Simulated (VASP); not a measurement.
Wanted: the native input for a VASP 6.6.1 run.

```yaml
Task: single point
Functional: PBEsol
Potentials_or_basis: VASP PAW PBE potentials, release 64 (Ti_sv, Te)
Cutoff: 500 eV
k_mesh: 7 × 7 × 4
Occupations: fermi-dirac, width 0.1 eV
Spin: no spin polarisation
Dipole_correction: no
Further_INCAR_settings: ALGO = Normal; EDIFF = 1e-06; NBANDS = 19
```

The structure of TiTe2 lies in POSCAR:

```
TiTe2
1.0
    3.7770000000      0.0000000000      0.0000000000
   -1.8885000000      3.2709779500      0.0000000000
    0.0000000000      0.0000000000      6.4980000000
Ti Te
1 2
Direct
    0.0000000000      0.0000000000      0.0000000000
    0.6666666700      0.3333333300      0.2628000000
    0.3333333300      0.6666666700      0.7372000000
```

These files were run (other wordings do the same):

INCAR

```
SYSTEM = TiTe2
ALGO = Normal ; EDIFF = 1E-6
ENCUT = 500 ; GGA = PS
GGA_COMPAT = .FALSE. ; ISIF = 2
ISMEAR = -1 ; LASPH = .TRUE.
LCHARG = .FALSE. ; LREAL = .FALSE.
LWAVE = .FALSE. ; NBANDS = 19
NELM = 120 ; PREC = Accurate
SIGMA = 0.1
```

KPOINTS

```
k-points
0
G
  7 7 4
  0 0 0
```

Potentials or basis: VASP PAW PBE potentials, release 64 (Ti_sv, Te).

The run is started by

```console
$ cat potpaw_PBE.64/Ti_sv/POTCAR potpaw_PBE.64/Te/POTCAR > POTCAR
$ mpirun -np 1 vasp_std > vasp.out
```

Results of the run:

The pressure is -2.2 GPa and the largest force is 0.114 eV/Å. The band gap on the k mesh is zero (bands 12 and 13 overlap by 0.59 eV).

Caveat: the PAW data sets were made with another functional, which shifts forces and pressure a little; spin-orbit coupling is left out, which moves the levels of the heavy elements; this functional lacks dispersion, which binds layers or chains, so the pressure and a relaxed spacing across them are unreliable.

Wall time 95 s on 1 thread of Intel(R) Xeon(R) Processor (Emerald Rapids) (shared host), peak memory 0.2 GiB.
